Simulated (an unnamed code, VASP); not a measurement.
# One calculation of In2Sb, two programs

POSCAR

```
In2Sb
1.0
    5.2529978787      0.0000000000      0.0000000000
   -2.6264989393      4.5492296090      0.0000000000
    0.0000000000      0.0000000000      6.2538990623
In Sb
4 2
Direct
    0.6666666667      0.3333333333      0.2500000000
    0.3333333333      0.6666666667      0.7500000000
    0.0000000000      0.0000000000      0.5000000000
    0.0000000000      0.0000000000      0.0000000000
    0.6666666667      0.3333333333      0.7500000000
    0.3333333333      0.6666666667      0.2500000000
```

Contents of INCAR.step1:

```
PREC = Accurate
ENCUT = 550
ISMEAR = 0
SIGMA = 0.15
LREAL = F
LASPH = T
NELM = 120
NBANDS = 40
GGA = PE
ALGO = Normal
EDIFF = 1E-5
LWAVE = T
LCHARG = F
GGA_COMPAT = F
```

File INCAR.step2:

```
PREC = Accurate
ENCUT = 550
EDIFF = 1E-6
ISMEAR = 0
SIGMA = 0.15
LREAL = F
LASPH = T
NELM = 120
ALGO = Normal
ISIF = 2
LWAVE = F
LCHARG = T
METAGGA = R2SCAN
LMIXTAU = T
LELF = T
LVHAR = T
NBANDS = 40
ISTART = 1
GGA_COMPAT = F
```

The input KPOINTS:

```
regular mesh
0
Gamma
  12 12 8
```

Input for the unnamed code:

```yaml
crystal:
  lattice:
    - [5.2529978787, 0.0, 0.0]
    - [-2.6264989393, 4.549229609, 0.0]
    - [0.0, 0.0, 6.2538990623]
  atoms:
    - { symbol: In, position: [0.6666666667, 0.3333333333, 0.25] }
    - { symbol: In, position: [0.3333333333, 0.6666666667, 0.75] }
    - { symbol: In, position: [0.0, 0.0, 0.5] }
    - { symbol: In, position: [0.0, 0.0, 0.0] }
    - { symbol: Sb, position: [0.6666666667, 0.3333333333, 0.75] }
    - { symbol: Sb, position: [0.3333333333, 0.6666666667, 0.25] }
basis:
  ecutwfc: 500
kpoints:
  mp_grid: { grid: [12, 12, 8] }
hamiltonian:
  xc: r2scan
scf:
  occupations: { method: gaussian, width: 0.15 }
output:
  forces: true
  stress: true
  eigenvalues: true
```

Change from the starting cell: strain -0.030 along x and y, -0.030 along z, atoms carried along.

Alike in both runs: task single point; functional r2SCAN; k mesh 12 × 12 × 8; occupations gaussian, width 0.15 eV; no spin polarisation.

|  | VASP | unnamed code |
| --- | --- | --- |
| version | VASP 6.6.1 | unnamed code |
| potentials or method | VASP PAW PBE potentials, release 64 (In_d, Sb) | scalar-relativistic, plane waves, PAW |
| plane-wave cutoff (eV) | 550 | 500 |
| valence electrons in the cell | 62 | 82 |

VASP gave:

```
gap on the k mesh at the Fermi level (eV)                     : none
pressure (GPa)                                                : 5.0
traceless stress, the component that is largest in VASP (GPa) : -0.44
```

Which values does the unnamed code return?

gap on the k mesh at the Fermi level (eV): none; pressure (GPa): 5.0; traceless stress, the component that is largest in VASP (GPa): -0.45.

VASP's potentials were made for PBE, not for r2SCAN. A gap of «none» marks a metal or a gap that the smearing closes. VASP's potentials hold 62 valence electrons a cell and the unnamed code's 82, so a difference there can come from the potentials and not from the codes.

Neither program's run includes spin-orbit coupling.

How long it took:

- unnamed code: 29 s of wall time on 2 threads of an AMD EPYC 7R43 (Zen 3), started by `dft run input.yaml --threads 2 --pin off --max-ram 5120MiB --backend cpu --events-out ev --progress --plain --runs-dir out`.

Each time is that of a single run on a shared host, so it is rough. A run may also have computed things that aren't shown. The unnamed code was a development build.
